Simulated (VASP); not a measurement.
Input of a VASP 6.6.1 run:

The input INCAR:

```
  PREC = Accurate
  ENCUT = 520
  EDIFF = 1E-6
  ISMEAR = 0
  SIGMA = 0.01
  LREAL = False
  LASPH = True
  NELM = 100
  ALGO = Normal
  ISIF = 2
  LWAVE = False
  LCHARG = False
  NBANDS = 26
```

File KPOINTS:

```
regular mesh
0
Gamma
  10 10 6
```

Contents of POSCAR:

```
Si
1.0
    6.9142654484     -1.9229654150      0.0000000000
    6.9142654484      1.9229654150      0.0000000000
   -0.7468658507      0.0000000000      6.2888139324
Si
8
Direct
    0.0556797228      0.0556797228      0.8739684262
    0.9443202772      0.9443202772      0.1260315738
    0.5592185461      0.5592185461      0.6536006280
    0.4407814539      0.4407814539      0.3463993720
    0.2128499293      0.2128499293      0.0570420224
    0.7871500707      0.7871500707      0.9429579776
    0.7271111791      0.7271111791      0.5858011787
    0.2728888209      0.2728888209      0.4141988213
```

Potentials or basis: VASP PAW LDA potentials, release 64 (Si).

Run with:

```bash
$ cat potpaw_LDA.64/Si/POTCAR > POTCAR
$ mpirun -np 1 vasp_std > vasp.out
```

Problem. Predict the pressure.

Solution. -1.8 GPa.

Problem. Predict the band gap on the k mesh.

Solution. 0.16 eV (least direct gap 0.43 eV).

Stress tensor (GPa, compression positive):
```
-1.74  0.00 -0.03
 0.00 -1.86  0.00
-0.03  0.00 -1.88
```

A k mesh can miss the band edges.

Timing: the LDA single point behind this (8 atoms in its input) took 17 min (wall time) on one MPI rank of Intel Xeon Platinum 8488C (Sapphire Rapids). The host was shared with other jobs.
